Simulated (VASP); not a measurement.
# Si16C15 (a cell with a defect) in VASP: single point with PBE

Aim: the single point of Si16C15 (a cell with a defect) with PBE.

Everything below comes from runs of VASP 6.6.1. Logs are shortened: lines on timing, memory, paths and dates and some standing lists are left out, and cuts for length are marked.

**1. The cell of the first run**

The cell holds a defect, 31 atoms: a = 6.188 Å, b = 6.188 Å, c = 10.129 Å, α = 90.00°, β = 90.00°, γ = 120.00°.

**2. Single point, PBE, collinear spin**

File INCAR:

```
SYSTEM = Si16C15
ALGO = Normal
EDIFF = 1E-6
ENCUT = 520
GGA = PE
GGA_COMPAT = .False.
ISIF = 2
ISMEAR = -1
ISPIN = 2
LASPH = .True.
LCHARG = .False.
LORBIT = 11
LREAL = Auto
LWAVE = .False.
MAGMOM = 0 0.01 0.01 0 0 0 0.01 0 0 0 0.01 0 0.07 0 0.01 0 0 0.09 0.01 0.02 0 0 0.01 0.02 0 0 0.02 0.02 0 0.01 0.01
NBANDS = 87
NELECT = 123.0
NELM = 200
NUPDOWN = 1.0
PREC = Accurate
SIGMA = 0.01
```

File KPOINTS:

```
k-points
0
Gamma
  1 1 1
  0 0 0
```

File POSCAR:

```
Si16C15
1.0
    6.1879230256      0.0000000581      0.0000000000
   -3.0939615631      5.3588985078      0.0000000000
    0.0000000000      0.0000000000     10.1287833594
Si C
16 15
Direct
    0.3368753655      0.1673966401      0.9381804266
    0.1641569987      0.3311591704      0.4391891488
    0.0091407359      0.0034958100      0.6919708603
   -0.0017117262      0.0009065963      0.1885456768
    0.3361267774      0.6697386002      0.9387572818
    0.1656061224      0.8332415980      0.4380306040
    0.0064355303      0.4880860211      0.6857093342
   -0.0023402092      0.5034828637      0.1879719020
    0.8333064582      0.1679971651      0.9399476467
    0.6628769765      0.3311649803      0.4372470279
    0.4993746513     -0.0021995734      0.6865813255
    0.4984454946      0.0011683733      0.1889201002
    0.8384882052      0.6748201352      0.9368874319
    0.6639529883      0.8319793176      0.4385991782
    0.4889251768      0.4844055486      0.6872593352
    0.5010405053      0.5026883397      0.1881706002
    0.3350903545      0.1619146772      0.7519215795
    0.1635026660      0.3358989345      0.2498714372
   -0.0036114529     -0.0066820712      0.5045105103
    0.0032607003      0.0056753033      0.0002543985
    0.3368362191      0.6667025788      0.7518470120
    0.1642040879      0.8358878615      0.2510697050
   -0.0038199881      0.4988809867      0.5022324478
    0.0009335417      0.5044417834     -0.0021361043
    0.8301958518      0.1601927934      0.7528814411
    0.6644197141      0.3355982829      0.2504017657
    0.4988552328     -0.0016457043      0.5012381384
    0.5009096886      0.0018128224      0.0020819708
    0.6648332063      0.8354834233      0.2510514382
    0.4994117407      0.4979621988      0.5019796414
    0.5026120864      0.5030269542     -0.0026063543
```

Potentials or basis: VASP PAW PBE potentials, release 64 (Si, C).

Run with:

```
$ cat potpaw_PBE.64/Si/POTCAR potpaw_PBE.64/C/POTCAR > POTCAR
$ mpirun -np 1 vasp_gam > vasp.out
```

OUTCAR:

```text
SYSTEM = Si16C15
   EDIFF = 1E-6
   ENCUT = 520
   GGA = PE
   ISIF = 2
   ISMEAR = -1
   ISPIN = 2
   LASPH = .True.
   LORBIT = 11
   LREAL = Auto
   NELECT = 123.0
   NELM = 200
   NUPDOWN = 1.0
   PREC = Accurate

 ion  position               nearest neighbor table
   1  0.337  0.167  0.938-  28 1.88  17 1.89  20 1.90  31 1.90   3 3.05  15 3.06  13 3.07   9 3.07
                             5 3.08  12 3.09  16 3.10  11 3.11   5 3.11   9 3.12   4 3.12  13 3.12
   2  0.164  0.331  0.439-  30 1.91  23 1.91  18 1.92  19 1.93   7 3.01  15 3.06   6 3.09  10 3.09
                            14 3.09   4 3.09  14 3.10  10 3.10   6 3.10   3 3.11  16 3.12   8 3.13
   3  0.009  0.003  0.692-  17 1.85  19 1.90  25 1.90  15 2.97   7 3.01  13 3.04   1 3.05  11 3.05
                             9 3.10   2 3.11   6 3.11  11 3.14
   4  0.998  0.001  0.189-  22 1.88  29 1.90  18 1.90  20 1.91   8 3.08  16 3.08   9 3.08  13 3.09
                            12 3.09  12 3.09   2 3.09   6 3.10  14 3.10  16 3.11   8 3.11   1 3.12
   5  0.336  0.670  0.939-  31 1.88  28 1.89  21 1.89  24 1.89   1 3.08   9 3.08  16 3.09  13 3.09
                            12 3.09  13 3.10  11 3.10   9 3.11   8 3.11   1 3.11   7 3.11  15 3.13
   6  0.166  0.833  0.438-  19 1.89  22 1.89  27 1.90  23 1.91  10 3.08   2 3.09  14 3.09  11 3.09
                             8 3.09  12 3.09   4 3.10  14 3.10   2 3.10  10 3.11   3 3.11   7 3.12
   7  0.006  0.488  0.686-  23 1.86  25 1.89  21 1.89  15 3.00   3 3.01   2 3.01  11 3.09   9 3.10
                            11 3.10   5 3.11   6 3.12  10 3.12
   8  0.998  0.503  0.188-  22 1.89  18 1.89  26 1.89  24 1.93  16 3.07   4 3.08   6 3.09   9 3.09
                            12 3.09  10 3.10  12 3.10  13 3.10   5 3.11   4 3.11  16 3.12   2 3.13
   9  0.833  0.168  0.940-  20 1.88  28 1.89  25 1.90  24 1.90  13 3.07   1 3.07   5 3.08   4 3.08
                             8 3.09  12 3.10   7 3.10   3 3.10   5 3.11   1 3.12  13 3.12  11 3.13
  10  0.663  0.331  0.437-  30 1.89  26 1.89  27 1.90  23 1.90  12 3.07   6 3.08  15 3.08   2 3.09
                            16 3.09  14 3.09  11 3.09  14 3.10   8 3.10   2 3.10   6 3.11   7 3.12
  11  0.499  0.998  0.687-  27 1.88  17 1.88  21 1.89  25 1.90  15 3.04   3 3.05  14 3.07   7 3.09
                             6 3.09  10 3.09   5 3.10   7 3.10   1 3.11   9 3.13   3 3.14  15 3.15
  12  0.498  0.001  0.189-  29 1.89  28 1.89  26 1.90  22 1.90  10 3.07   1 3.09   8 3.09   6 3.09
                            16 3.09   4 3.09   4 3.09   5 3.09   9 3.10  16 3.10   8 3.10  14 3.10
  13  0.838  0.675  0.937-  20 1.89  24 1.89  31 1.90   3 3.04   1 3.07   9 3.07   4 3.09   5 3.09
                             5 3.10   8 3.10   9 3.12   1 3.12  16 3.12  15 3.15
  14  0.664  0.832  0.439-  27 1.89  29 1.90  30 1.90  19 1.90  11 3.07   6 3.09  16 3.09   2 3.09
                            10 3.09  10 3.10   2 3.10   6 3.10  12 3.10   4 3.10  15 3.13
  15  0.489  0.484  0.687-  17 1.85  30 1.88  21 1.91   3 2.97   7 3.00  11 3.04   2 3.06   1 3.06
                            10 3.08   5 3.13  14 3.13  11 3.15  13 3.15
  16  0.501  0.503  0.188-  26 1.88  29 1.89  18 1.91  31 1.93   8 3.07   4 3.08   5 3.09  14 3.09
                            10 3.09  12 3.09  12 3.10   1 3.10   4 3.11   8 3.12   2 3.12  13 3.12
  17  0.335  0.162  0.752-  15 1.85   3 1.85  11 1.88   1 1.89
  18  0.164  0.336  0.250-   8 1.89   4 1.90  16 1.91   2 1.92
  19  0.996  0.993  0.505-   6 1.89   3 1.90  14 1.90   2 1.93
  20  0.003  0.006  0.000-   9 1.88  13 1.89   1 1.90   4 1.91
  21  0.337  0.667  0.752-   5 1.89  11 1.89   7 1.89  15 1.91
  22  0.164  0.836  0.251-   4 1.88   8 1.89   6 1.89  12 1.90
  23  0.996  0.499  0.502-   7 1.86  10 1.90   6 1.91   2 1.91
  24  0.001  0.504  0.998-  13 1.89   5 1.89   9 1.90   8 1.93
  25  0.830  0.160  0.753-   7 1.89   9 1.90  11 1.90   3 1.90
  26  0.664  0.336  0.250-  16 1.88  10 1.89   8 1.89  12 1.90
  27  0.499  0.998  0.501-  11 1.88  14 1.89   6 1.90  10 1.90
  28  0.501  0.002  0.002-   1 1.88   9 1.89   5 1.89  12 1.89
  29  0.665  0.835  0.251-  12 1.89  16 1.89   4 1.90  14 1.90
  30  0.499  0.498  0.502-  15 1.88  10 1.89  14 1.90   2 1.91
  31  0.503  0.503  0.997-   5 1.88   1 1.90  13 1.90  16 1.93

  LATTYP: Found a hexagonal cell.
 ALAT       =     6.1879230256
 C/A-ratio  =     1.6368631797

  Lattice vectors:

 A1 = (   6.1879230256,   0.0000000581,   0.0000000000)
 A2 = (  -3.0939615631,   5.3588985078,   0.0000000000)
 A3 = (   0.0000000000,   0.0000000000,  10.1287833594)

Analysis of symmetry for initial positions (statically):
=====================================================================
 Subroutine PRICEL returns:
 Original cell was already a primitive cell.

 Routine SETGRP: Setting up the symmetry group for a
 hexagonal supercell.

 Subroutine GETGRP returns: Found  1 space group operations
 (whereof  1 operations were pure point group operations)
 out of a pool of 24 trial point group operations.

The static configuration has the point symmetry C_1 .

Analysis of symmetry for dynamics (positions and initial velocities):
=====================================================================
 Subroutine PRICEL returns:
 Original cell was already a primitive cell.

 Routine SETGRP: Setting up the symmetry group for a
 hexagonal supercell.

[... 155 lines left out ...]
   NSW    =      0    number of steps for IOM
   IBRION =     -1    ionic relax: 0-MD 1-quasi-New 2-CG
   NFREE  =      0    steps in history (QN), initial steepest desc. (CG)
   ISIF   =      2    stress and relaxation
   ISYM   =      2    0-nonsym 1-usesym 2-fastsym
   POTIM  = 0.5000    time-step for ionic-motion
   TEBEG  =    0.0;   TEEND  =   0.0 temperature during run
   PSTRESS=    0.0 pullay stress
   NELECT =     123.0000    total number of electrons
   NUPDOWN=       1.0000    fix difference up-down
   EMIN   =  10.00;   EMAX   =-10.00  energy-range for DOS
   EFERMI =   0.00;   METHOD = LEGACY
   ISMEAR =    -1;   SIGMA  =   0.01  broadening in eV -4-tet -1-fermi 0-gaus
   EFERMI_NEDOS =   21; number of points for ismear=-14 and -15
   IALGO  =     38    algorithm
   IMIX   =      4    mixing-type and parameters
     AMIX     =   0.40;   BMIX     =  1.00
     AMIX_MAG =   1.60;   BMIX_MAG =  1.00
  volume/ion in A,a.u.               =      10.83        73.12
  Fermi-wavevector in a.u.,A,eV,Ry     =   1.171253  2.213347 18.664922  1.371833
  Thomas-Fermi vector in A             =   2.307699
   LORBIT       =     11    0 simple, 1 ext, 2 COOP (PROOUT), +10 PAW based schemes
   GGA     = PE    functional components
   LHFCALC =     F    Hartree Fock is set to
   AEXX    =    0.0000 exact exchange contribution
   IVDW    =     0    specifies the selected vdW correction
   LEPSILON=     F    determine dielectric tensor
   LRPA    =     F    only Hartree local field effects (RPA)
 spin polarized calculation
  energy-cutoff  :      520.00
  volume of cell :      335.88
 maximum number of plane-waves:      4519
 NGX is ok and might be reduce to    48

 number of electron     123.0000002 magnetization       0.9999800

 Free energy of the ion-electron system (eV)
  ---------------------------------------------------
  ext. energy  EPLUGINS =         0.00000000
  ---------------------------------------------------
  free energy    TOTEN  =      -220.37348639 eV

  energy without entropy =     -220.37348639  energy(sigma->0) =     -220.37348639

 E-fermi :   8.3746     XC(G=0): -11.0964

 val. band max:        9.3281121798   @ k =   0.0000   0.0000   0.0000
 cond. band min:       9.6906714814   @ k =   0.0000   0.0000   0.0000
 fundamental gap:      0.3625593016
 Fermi energy:         9.5928036574

 spin component 1

 k-point     1 :       0.0000    0.0000    0.0000
  band No.  band energies     occupation
      1      -7.3337      1.00000
      2      -6.1375      1.00000
      3      -6.1115      1.00000
      4      -4.3130      1.00000
      5      -4.1436      1.00000
      6      -3.8763      1.00000
[... 65 lines left out ...]
     72      12.1789      0.00000
     73      12.1830      0.00000
 Fermi energy:         8.3746410509

 spin component 2

 k-point     1 :       0.0000    0.0000    0.0000
  band No.  band energies     occupation
      1      -7.2903      1.00000
      2      -6.1043      1.00000
      3      -6.0690      1.00000
      4      -4.2915      1.00000
      5      -4.1213      1.00000
      6      -3.8485      1.00000
[... 65 lines left out ...]
     72      12.2185      0.00000
     73      12.3179      0.00000
 [bands above 73 left out]

------------------------ aborting loop because EDIFF is reached ----------------------------------------

  FORCE on cell =-STRESS in cart. coord.  units (eV):
  Direction    XX          YY          ZZ          XY          YZ          ZX
  --------------------------------------------------------------------------------------
  -------------------------------------------------------------------------------------
  Total       -0.8165286     -0.7278852    -20.1118111     -0.1448468      1.2092999      0.2082893
  in kB       -3.8949715     -3.4721282    -95.9365384     -0.6909422      5.7685529      0.9935733
  external PRESSURE =     -34.4345460 kB  Pullay stress =       0.0000000 kB

 VOLUME and BASIS-vectors are now :
 -----------------------------------------------------------------------------
  energy-cutoff  :      520.00
  volume of cell :      335.88
      direct lattice vectors                 reciprocal lattice vectors
     6.187923026  0.000000058  0.000000000     0.161605112  0.093302757  0.000000000
    -3.093961563  5.358898508  0.000000000    -0.000000002  0.186605511  0.000000000
     0.000000000  0.000000000 10.128783359     0.000000000  0.000000000  0.098728541

 POSITION                                       TOTAL-FORCE (eV/Angst)
 -----------------------------------------------------------------------------------
      1.56664      0.89706      9.50263        -0.188853      0.267222      1.302808
     -0.00880      1.77465      4.44845        -0.048137     -0.088886      0.790311
      0.04575      0.01873      7.00882        -0.965002      1.273149     -1.786565
      6.17453      0.00486      1.90974        -0.054579     -0.175438      0.385358
      0.00778      3.58906      9.50847        -0.101482     -0.133786      0.795173
     -1.55326      4.46526      4.43672        -0.058378     -0.194639      0.215117
[... 23 lines left out ...]
      1.54965      2.66853      5.08444        -0.112335     -0.096668     -0.201254
      1.55378      2.69567     10.10238         0.086981     -0.041244     -0.267603
 -----------------------------------------------------------------------------------
    total drift:                                0.019490      0.004219     -0.037491

  FREE ENERGIE OF THE ION-ELECTRON SYSTEM (eV)
  ---------------------------------------------------
  free  energy   TOTEN  =      -220.3734863859 eV

  energy  without entropy=     -220.3734863859  energy(sigma->0) =     -220.37348639

 total charge

# of ion       s       p       d       tot
------------------------------------------
    1        0.666   0.979   0.000   1.645
    2        0.677   0.924   0.000   1.600
    3        0.715   0.881   0.000   1.595
    4        0.661   0.965   0.000   1.626
    5        0.666   0.981   0.000   1.646
    6        0.667   0.973   0.000   1.639
[... 23 lines left out ...]
   30        0.783   1.770   0.000   2.553
   31        0.780   1.757   0.000   2.537
--------------------------------------------------
tot         22.645  41.674   0.000  64.319

 magnetization (x)

# of ion       s       p       d       tot
------------------------------------------
    1       -0.000   0.002   0.000   0.001
    2       -0.002   0.001   0.000  -0.001
    3       -0.000   0.008   0.000   0.007
    4       -0.001  -0.000   0.000  -0.001
    5       -0.000   0.002   0.000   0.001
    6       -0.000   0.003   0.000   0.003
[... 23 lines left out ...]
   30        0.000   0.006   0.000   0.007
   31       -0.000   0.011   0.000   0.011
--------------------------------------------------
tot          0.042   0.287   0.000   0.329
```

Run time: 2.9 min. Hardware: 1 thread of Intel Xeon (Emerald Rapids), shared host; peak memory 0.53 GiB.

What came out:

```yaml
Free_energy: -220.3735 eV
Largest_force: 2.491 eV/Å
Net_moment: 1.00 μB per cell
Site_moments: Si +0.00, -0.00, +0.01, +0.02, +0.12 (each value once); C -0.00, +0.07, +0.01, +0.00 (each value once) μB
Valence_electrons_inside_the_program's_atomic_spheres: Si 1.65, 1.60, 1.59, 1.63, 1.64, 1.61, 1.62 (each value once); C 2.58, 2.54, 2.55, 2.52, 2.56, 2.53, 2.57 (each value once)
```

Forces in eV/Å, atoms in the order of the input:
```
Si  -0.189  0.267  1.303
Si  -0.048 -0.089  0.790
Si  -0.965  1.273 -1.787
Si  -0.055 -0.175  0.385
Si  -0.101 -0.134  0.795
Si  -0.058 -0.195  0.215
Si   1.322 -0.575 -1.032
Si  -0.271  0.129  0.307
Si  -0.022  0.233  0.784
Si   0.221  0.087  0.164
Si   0.430 -0.282  0.031
Si  -0.115  0.094  0.524
Si  -0.155 -0.316  2.466
Si   0.244 -0.055  0.214
Si  -1.755  0.276 -1.406
Si   0.037  0.113  0.207
C    0.839 -0.501  0.294
C    0.247 -0.028 -0.494
C    0.019  0.292 -0.179
C    0.077  0.019 -0.424
C   -0.032  0.339 -0.103
C    0.155 -0.076 -0.414
C    0.173 -0.074 -0.394
C    0.132 -0.102 -0.292
C   -0.383 -0.207  0.007
C    0.153 -0.087 -0.414
C   -0.134  0.116 -0.225
C    0.081 -0.093 -0.448
C    0.180 -0.110 -0.408
C   -0.112 -0.097 -0.201
C    0.087 -0.041 -0.268
```

Caveat: the k points lie up to 1.17 Å⁻¹ apart, too coarse for converged energies, forces and pressures; the cell carries a net charge on a neutralising background, which shifts energy and pressure; the cell is charged against a uniform background, so pressure and absolute levels hang on convention; the total moment is fixed, so each spin has its own Fermi level and the state may be an excited one.
